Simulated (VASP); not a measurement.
# SnSe5 (P-62m) in VASP: notebook

The runs below take SnSe5 through single point, relaxation of cell and atoms, with PBE.

Program: VASP 6.6.1. These are calculated values, not measurements. Logs are shortened: lines on timing, memory, paths and dates and some standing lists are left out, and cuts for length are marked.

### Step 1. The cell of the first run

It takes space group P-62m (No. 189, hexagonal). The conventional cell has a = 6.593 Å, b = 6.593 Å, c = 3.842 Å, α = 90.00°, β = 90.00°, γ = 120.00°. Sn (site symmetry -62m) has 12 Se at 2.97 to 3.81 Å and 2 Sn at 3.84 Å within 3.9 Å. Within 4.0 Å of Se (site symmetry m2m) lie 12 Se at 2.89 to 3.93 Å and 2 Sn at 2.97 Å. Within 3.9 Å of Se (site symmetry -6) lie 11 Se at 2.89 to 3.84 Å and 3 Sn at 3.81 Å.

The cell was generated, and may not be a known phase.

### Step 2. Single point, PBE

The input, INCAR:

```
SYSTEM = SnSe5
PREC = Accurate
ENCUT = 520
EDIFF = 1E-6
ISMEAR = 0
SIGMA = 0.1
LREAL = .False.
LASPH = .True.
NELM = 100
ALGO = Normal
ISIF = 2
LWAVE = .False.
LCHARG = .True.
GGA = PE
LELF = .True.
LVHAR = .True.
NBANDS = 31
```

The input, KPOINTS:

```
Automatic mesh
0
Gamma
  3 3 4
  0 0 0
```

The input, POSCAR:

```
SnSe5
1.0
    6.5932117961      0.0000000000      0.0000000000
   -3.2966058981      5.7098889080      0.0000000000
    0.0000000000      0.0000000000      3.8423131853
Sn Se
1 5
Direct
    0.0000000000      0.0000000000      0.0000000000
    0.6558230446      0.0000000000      0.5000000000
    0.6666666667      0.3333333333      0.0000000000
    0.3441769554      0.3441769554      0.5000000000
    0.0000000000      0.6558230446      0.5000000000
    0.3333333333      0.6666666667      0.0000000000
```

Potentials or basis: VASP PAW PBE potentials, release 64 (Sn_d, Se).

Launch:

```
$ cat potpaw_PBE.64/Sn_d/POTCAR potpaw_PBE.64/Se/POTCAR > POTCAR
$ mpirun -np 1 vasp_std > vasp.out
```

OUTCAR:

```text
SYSTEM = SnSe5
   PREC = Accurate
   ENCUT = 520
   EDIFF = 1E-6
   ISMEAR = 0
   LREAL = .False.
   LASPH = .True.
   NELM = 100
   ISIF = 2
   GGA = PE

 ion  position               nearest neighbor table
   1  0.000  0.000  0.000-   2 2.97   2 2.97   4 2.97   4 2.97   5 2.97   5 2.97
   2  0.656  0.000  0.500-   1 2.97   1 2.97
   3  0.667  0.333  0.000-
   4  0.344  0.344  0.500-   1 2.97   1 2.97
   5  0.000  0.656  0.500-   1 2.97   1 2.97
   6  0.333  0.667  0.000-

  LATTYP: Found a hexagonal cell.
 ALAT       =     6.5932117961
 C/A-ratio  =     0.5827680506

  Lattice vectors:

 A1 = (   6.5932117961,   0.0000000000,   0.0000000000)
 A2 = (  -3.2966058981,   5.7098889080,   0.0000000000)
 A3 = (   0.0000000000,   0.0000000000,   3.8423131853)

Analysis of symmetry for initial positions (statically):
=====================================================================
 Subroutine PRICEL returns:
 Original cell was already a primitive cell.

 Routine SETGRP: Setting up the symmetry group for a
 hexagonal supercell.

 Subroutine GETGRP returns: Found 12 space group operations
 (whereof 12 operations were pure point group operations)
 out of a pool of 24 trial point group operations.

The static configuration has the point symmetry D_3h.

Analysis of symmetry for dynamics (positions and initial velocities):
=====================================================================
 Subroutine PRICEL returns:
 Original cell was already a primitive cell.

 Routine SETGRP: Setting up the symmetry group for a
 hexagonal supercell.

 Subroutine GETGRP returns: Found 12 space group operations
 (whereof 12 operations were pure point group operations)
 out of a pool of 24 trial point group operations.

The dynamic configuration has the point symmetry D_3h.

 Subroutine INISYM returns: Found 12 space group operations
 (whereof 12 operations are pure point group operations),
 and found     1 'primitive' translations

----------------------------------------------------------------------------------------

                                     Primitive cell

  volume of cell :     144.6497

  direct lattice vectors                    reciprocal lattice vectors
     6.593211796  0.000000000  0.000000000     0.151671148  0.087567378  0.000000000
    -3.296605898  5.709888908  0.000000000     0.000000000  0.175134756  0.000000000
     0.000000000  0.000000000  3.842313185     0.000000000  0.000000000  0.260259888

  length of vectors
     6.593211796  6.593211796  3.842313185     0.175134756  0.175134756  0.260259888

  position of ions in fractional coordinates (direct lattice)
     0.000000000  0.000000000  0.000000000
     0.655823045  0.000000000  0.500000000
     0.666666667  0.333333333  0.000000000
     0.344176955  0.344176955  0.500000000
     0.000000000  0.655823045  0.500000000
     0.333333333  0.666666667  0.000000000

  ion indices of the primitive-cell ions
   primitive index   ion index
                 1           1
                 2           2
                 3           3
                 4           4
                 5           5
                 6           6

----------------------------------------------------------------------------------------

 KPOINTS: Automatic mesh

Automatic generation of k-mesh.
 Grid dimensions read from file:
 generate k-points for:    3    3    4

 Generating k-lattice:

  Cartesian coordinates                     Fractional coordinates (reciprocal lattice)
     0.050557049  0.029189126  0.000000000     0.333333333  0.000000000  0.000000000
     0.000000000  0.058378252  0.000000000     0.000000000  0.333333333  0.000000000
     0.000000000  0.000000000  0.065064972     0.000000000  0.000000000  0.250000000

  Length of vectors
     0.058378252  0.058378252  0.065064972

  Shift w.r.t. Gamma in fractional coordinates (k-lattice)
     0.000000000  0.000000000  0.000000000

 Subroutine IBZKPT returns following result:
 ===========================================

 Found      9 irreducible k-points:

 Following reciprocal coordinates:
            Coordinates               Weight
  0.000000  0.000000  0.000000      1.000000
  0.333333  0.000000  0.000000      6.000000
  0.333333  0.333333  0.000000      2.000000
  0.000000  0.000000  0.250000      2.000000
  0.333333  0.000000  0.250000     12.000000
  0.333333  0.333333  0.250000      4.000000
  0.000000  0.000000  0.500000      1.000000
  0.333333  0.000000  0.500000      6.000000
  0.333333  0.333333  0.500000      2.000000
   k-points           NKPTS =      9   k-points in BZ     NKDIM =      9   number of bands    NBANDS=     31
   number of dos      NEDOS =    301   number of ions     NIONS =      6
   total plane-waves  NPLWV =  75000
   dimension x,y,z NGX =    50 NGY =   50 NGZ =   30
   dimension x,y,z NGXF=   100 NGYF=  100 NGZF=   60
   ions per type =               1   5
   NGX,Y,Z   is equivalent  to a cutoff of  12.61, 12.61, 12.98 a.u.
[... 61 lines left out ...]

 val. band max:        4.9048197281   @ k =   0.3333   0.0000   0.5000
 cond. band min:       5.0061070369   @ k =   0.3333   0.3333   0.0000
 fundamental gap:      0.1012873088
 Fermi energy:         4.9075419416

 k-point     1 :       0.0000    0.0000    0.0000
  band No.  band energies     occupation
      1     -16.7547      2.00000
      2     -16.7547      2.00000
      3     -16.7422      2.00000
      4     -16.7264      2.00000
      5     -16.7264      2.00000
      6     -10.4004      2.00000
[... 23 lines left out ...]
     30       9.8759      0.00000
     31      12.1571      0.00000

 k-point     2 :       0.3333    0.0000    0.0000
  band No.  band energies     occupation
      1     -16.7547      2.00000
      2     -16.7545      2.00000
      3     -16.7421      2.00000
      4     -16.7264      2.00000
      5     -16.7264      2.00000
      6     -10.1027      2.00000
[... 23 lines left out ...]
     30       9.7888      0.00000
     31      10.4480      0.00000

 k-point     3 :       0.3333    0.3333    0.0000
  band No.  band energies     occupation
      1     -16.7546      2.00000
      2     -16.7546      2.00000
      3     -16.7421      2.00000
      4     -16.7264      2.00000
      5     -16.7264      2.00000
      6      -9.6615      2.00000
[... 23 lines left out ...]
     30      10.0495      0.00000
     31      10.1652      0.00000

 k-point     4 :       0.0000    0.0000    0.2500
  band No.  band energies     occupation
      1     -16.7532      2.00000
      2     -16.7532      2.00000
      3     -16.7367      2.00000
      4     -16.7367      2.00000
      5     -16.7209      2.00000
      6      -9.9020      2.00000
[... 23 lines left out ...]
     30      11.3090      0.00000
     31      12.7497      0.00000

 k-point     5 :       0.3333    0.0000    0.2500
  band No.  band energies     occupation
      1     -16.7533      2.00000
      2     -16.7531      2.00000
      3     -16.7368      2.00000
      4     -16.7367      2.00000
      5     -16.7209      2.00000
      6      -9.6218      2.00000
[... 23 lines left out ...]
     30      11.5285      0.00000
     31      11.8410      0.00000

 k-point     6 :       0.3333    0.3333    0.2500
  band No.  band energies     occupation
      1     -16.7532      2.00000
      2     -16.7532      2.00000
      3     -16.7368      2.00000
      4     -16.7368      2.00000
      5     -16.7208      2.00000
      6      -9.2142      2.00000
[... 23 lines left out ...]
     30      11.2097      0.00000
     31      11.2097      0.00000

 k-point     7 :       0.0000    0.0000    0.5000
  band No.  band energies     occupation
      1     -16.7512      2.00000
      2     -16.7512      2.00000
      3     -16.7475      2.00000
      4     -16.7475      2.00000
      5     -16.6997      2.00000
      6      -8.6074      2.00000
[... 23 lines left out ...]
     30      12.7937      0.00000
     31      12.7938      0.00000

 k-point     8 :       0.3333    0.0000    0.5000
  band No.  band energies     occupation
      1     -16.7513      2.00000
      2     -16.7512      2.00000
      3     -16.7476      2.00000
      4     -16.7475      2.00000
      5     -16.6996      2.00000
      6      -8.3677      2.00000
[... 23 lines left out ...]
     30      11.8604      0.00000
     31      12.1990      0.00000

 k-point     9 :       0.3333    0.3333    0.5000
  band No.  band energies     occupation
      1     -16.7512      2.00000
      2     -16.7512      2.00000
      3     -16.7476      2.00000
      4     -16.7476      2.00000
      5     -16.6995      2.00000
      6      -8.0976      2.00000
[... 23 lines left out ...]
     30      12.4167      0.00000
     31      12.4167      0.00000

------------------------ aborting loop because EDIFF is reached ----------------------------------------

  FORCE on cell =-STRESS in cart. coord.  units (eV):
  Direction    XX          YY          ZZ          XY          YZ          ZX
  --------------------------------------------------------------------------------------
  -------------------------------------------------------------------------------------
  Total        0.0825255      0.0825255     -0.3476030     -0.0000000     -0.0000000      0.0000000
  in kB        0.9140738      0.9140738     -3.8501407     -0.0000000     -0.0000000      0.0000000
  external PRESSURE =      -0.6739977 kB  Pullay stress =       0.0000000 kB

 VOLUME and BASIS-vectors are now :
 -----------------------------------------------------------------------------
  energy-cutoff  :      520.00
  volume of cell :      144.65
      direct lattice vectors                 reciprocal lattice vectors
     6.593211796  0.000000000  0.000000000     0.151671148  0.087567378  0.000000000
    -3.296605898  5.709888908  0.000000000     0.000000000  0.175134756  0.000000000
     0.000000000  0.000000000  3.842313185     0.000000000  0.000000000  0.260259888

 POSITION                                       TOTAL-FORCE (eV/Angst)
 -----------------------------------------------------------------------------------
      0.00000      0.00000      0.00000         0.000000      0.000000      0.000000
      4.32398      0.00000      1.92116        -0.009737     -0.000000     -0.000000
      3.29661      1.90330      0.00000         0.000000      0.000000      0.000000
      1.13462      1.96521      1.92116         0.004868      0.008432      0.000000
     -2.16199      3.74468      1.92116         0.004868     -0.008432     -0.000000
     -0.00000      3.80659      0.00000         0.000000     -0.000000      0.000000
 -----------------------------------------------------------------------------------
    total drift:                               -0.000000     -0.000001      0.000000

  FREE ENERGIE OF THE ION-ELECTRON SYSTEM (eV)
  ---------------------------------------------------
  free  energy   TOTEN  =       -20.0597025179 eV

  energy  without entropy=      -20.0323207144  energy(sigma->0) =      -20.04601162
```

Wall time 38 s (1 thread of Oxide Virtual Turin-like, shared host); peak memory 0.22 GiB.

What came out:

```yaml
Free_energy: -20.0597 eV
Pressure: -0.1 GPa
Largest_force: 0.010 eV/Å
Band_gap_on_the_k_mesh: zero (bands 22 and 23 overlap by 0.34 eV)
```

Forces in eV/Å, atoms in the order of the input:
```
Sn   0.000  0.000  0.000
Se  -0.010  0.000  0.000
Se   0.000  0.000  0.000
Se   0.005  0.008  0.000
Se   0.005 -0.008  0.000
Se   0.000  0.000  0.000
```

Stress tensor (GPa, compression positive):
```
 0.09  0.00  0.00
 0.00  0.09  0.00
 0.00  0.00 -0.39
```

Levels at points of the mesh, in eV from the Fermi level:
```csv
k point,band 18,band 19,band 20,band 21,band 22,band 23,band 24,band 25,band 26,band 27
"(0.00, 0.00, 0.00)",-1.55,-1.49,-1.49,-0.88,-0.88,0.18,0.73,1.02,1.02,3.12
"(0.00, 0.00, 0.50)",-2.84,-2.84,-0.85,-0.85,-0.60,-0.18,0.44,0.44,2.93,4.39
```

Caveat: the k points lie up to 0.41 Å⁻¹ apart; semilocal functionals underestimate gaps, and a narrow one can read as zero; spin-orbit coupling is left out, which moves the levels of the heavy elements.

### Step 3. Single point, PBE

This run uses another cell than the first one, of 23.67 Å³/atom.

The input, INCAR:

```
SYSTEM = SnSe5
ALGO = Fast
EDIFF = 1E-6
ENCUT = 520
GGA = PE
ISIF = 2
ISMEAR = 0
LASPH = .True.
LCHARG = .False.
LREAL = .False.
LWAVE = .False.
NBANDS = 31
NELM = 100
PREC = Accurate
SIGMA = 0.1
```

The input, KPOINTS:

```
k-points
0
Gamma
  6 6 10
  0 0 0
```

The input, POSCAR:

```
SnSe5
1.0
    6.4726274224      0.0000000000      0.0000000000
   -3.2363137112      5.6054597770      0.0000000000
    0.0000000000      0.0000000000      3.9135632187
Sn Se
1 5
Direct
    0.0000000000      0.0000000000      0.0000000000
    0.6503511858      0.0000000000      0.5000000000
    0.6666666667      0.3333333333      0.0000000000
    0.3496488142      0.3496488142      0.5000000000
    0.0000000000      0.6503511858      0.5000000000
    0.3333333333      0.6666666667      0.0000000000
```

Potentials or basis: VASP PAW PBE potentials, release 64 (Sn_d, Se).

Launch:

```
$ cat potpaw_PBE.64/Sn_d/POTCAR potpaw_PBE.64/Se/POTCAR > POTCAR
$ mpirun -np 1 vasp_std > vasp.out
```

Wall time 1.9 min (1 thread of Oxide Virtual Turin-like, shared host); peak memory 0.3 GiB.

Results (log left out):

```
Free energy            : -20.2835 eV
Pressure               : 0.0 GPa
Band gap on the k mesh : zero (bands 22 and 23 overlap by 0.63 eV)
```

Levels at points of the mesh, in eV from the Fermi level:
```tsv
k point	band 19	band 20	band 21	band 22	band 23	band 24	band 25	band 26
(0.00, 0.00, 0.00)	-1.63	-1.63	-1.00	-1.00	0.12	0.73	1.08	1.08
(0.50, 0.00, 0.00)	-2.36	-2.07	-0.15	-0.15	0.34	0.84	1.14	1.57
(0.00, 0.00, 0.50)	-2.95	-0.66	-0.66	-0.42	-0.05	0.62	0.62	3.13
(0.50, 0.00, 0.50)	-1.81	-1.73	-1.42	-0.52	-0.35	1.41	1.63	1.69
```

Caveat: semilocal functionals underestimate gaps, and a narrow one can read as zero; spin-orbit coupling is left out, which moves the levels of the heavy elements.

### Step 4. Relaxation of cell and atoms, PBE

The input, INCAR:

```
SYSTEM = SnSe5
PREC = Accurate
ENCUT = 600
EDIFF = 1E-7
ISMEAR = 0
SIGMA = 0.1
LREAL = .False.
LASPH = .True.
NELM = 60
ALGO = Fast
ISIF = 3
LWAVE = .False.
LCHARG = .False.
GGA = PE
IBRION = 2
NSW = 100
EDIFFG = -0.01
```

The input, KPOINTS:

```
Automatic mesh
0
Gamma
  6 6 10
  0 0 0
```

The input, POSCAR:

```
SnSe5
1.0
    6.5932117961      0.0000000000      0.0000000000
   -3.2966058981      5.7098889080      0.0000000000
    0.0000000000      0.0000000000      3.8423131853
Sn Se
1 5
Direct
    0.0000000000      0.0000000000      0.0000000000
    0.6558230446      0.0000000000      0.5000000000
    0.6666666667      0.3333333333      0.0000000000
    0.3441769554      0.3441769554      0.5000000000
    0.0000000000      0.6558230446      0.5000000000
    0.3333333333      0.6666666667      0.0000000000
```

Launch:

```
$ cat potpaw_PBE.64/Sn_d/POTCAR potpaw_PBE.64/Se/POTCAR > POTCAR
$ mpirun -np 1 vasp_std > vasp.out
```

Wall time 21 min (1 thread of Oxide Virtual Turin-like, shared host); peak memory 0.39 GiB.

Results (log left out):

| Property | Result |
| --- | --- |
| Free energy | -20.2837 eV |
| Relaxed volume | 23.66 Å³/atom |
| Relaxed cell | a = 6.467 Å, b = 6.467 Å, c = 3.920 Å, α = 90.00°, β = 90.00°, γ = 120.00° |
| Space group after relaxing (to 0.1 Å) | P-62m (No. 189) |
| Energy gained by relaxing | 3.1 meV/atom |
| Ionic steps | 12 |
| Pressure after relaxing | 0.0 GPa |
| Band gap on the k mesh | zero (bands 22 and 23 overlap by 0.62 eV) |

Stress tensor (GPa, compression positive):
```
 0.03  0.00  0.00
 0.00  0.03  0.00
 0.00  0.00 -0.06
```

Step by step:
| step | energy change (eV) | largest force (eV/Å) | pressure (GPa) | volume (Å³) |
| --- | --- | --- | --- | --- |
| 1 | 0.0000 | 0.0527 | -0.53 | 144.65 |
| 2 | -0.0075 | 0.0477 | 0.02 | 142.99 |
| 3 | -0.0092 | 0.0440 | 0.44 | 141.79 |
| 4 | -0.0145 | 0.0531 | 0.21 | 141.91 |
| 5 | -0.0163 | 0.0646 | -0.09 | 142.05 |
| 6 | -0.0164 | 0.0628 | -0.04 | 142.03 |
| 7 | -0.0170 | 0.0532 | 0.00 | 141.91 |
| 8 | -0.0181 | 0.0241 | 0.14 | 141.57 |
| 9 | -0.0182 | 0.0142 | 0.18 | 141.45 |
| 10 | -0.0185 | 0.0058 | -0.01 | 141.93 |
| 11 | -0.0185 | 0.0059 | -0.01 | 141.93 |
| 12 | -0.0186 | 0.0018 | 0.00 | 141.96 |

Final structure:
```
Sn Se
1.0
     6.46679    0.00000    0.00000
    -3.23339    5.60040    0.00000
     0.00000    0.00000    3.91964
Sn Se
1 5
Cartesian
  0.0000 0.0000 0.0000
  4.2046 0.0000 1.9598
  3.2334 1.8668 0.0000
  1.1311 1.9591 1.9598
  4.3645 3.6413 1.9598
  0.0000 3.7336 0.0000
```

Levels at points of the mesh, in eV from the Fermi level:
```csv
k point,band 19,band 20,band 21,band 22,band 23,band 24,band 25,band 26
"(0.00, 0.00, 0.00)",-1.64,-1.64,-1.00,-1.00,0.11,0.73,1.08,1.08
"(0.50, 0.00, 0.00)",-2.35,-2.07,-0.17,-0.15,0.34,0.84,1.14,1.57
"(0.00, 0.00, 0.50)",-2.95,-0.65,-0.65,-0.41,-0.05,0.63,0.63,3.14
"(0.50, 0.00, 0.50)",-1.80,-1.72,-1.41,-0.51,-0.34,1.41,1.64,1.69
```

Caveat: semilocal functionals underestimate gaps, and a narrow one can read as zero; spin-orbit coupling is left out, which moves the levels of the heavy elements.

### Step 5. Overview

```tsv
task	cell	k mesh	cutoff (eV)	gap on the mesh (eV)	pressure (GPa)
single point	a = 6.593, b = 6.593, c = 3.842 Å, angles 90.0, 90.0, 120.0°, 6 atoms, atomic positions A	3 × 3 × 4	520	none	-0.1
single point	a = 6.473, b = 6.473, c = 3.914 Å, angles 90.0, 90.0, 120.0°, 6 atoms, atomic positions B	6 × 6 × 10	520	none	0.0
relaxation of cell and atoms	relaxed from a = 6.593, b = 6.593, c = 3.842 Å, angles 90.0, 90.0, 120.0°, 6 atoms, atomic positions A	6 × 6 × 10	600	none	0.0
```

Alike in all rows: level PBE; potentials or basis VASP PAW PBE potentials, release 64 (Sn_d, Se); no spin polarisation; smearing gaussian 0.1 eV.

Caveats: some runs use coarse meshes; semilocal functionals underestimate gaps, and a narrow one can read as zero; spin-orbit coupling is left out, which moves the levels of the heavy elements.

Total energies depend on the potentials used, so only differences within one code and one set of settings carry meaning.

The gap in the log of VASP goes by the Fermi energy; the results here count the filled bands.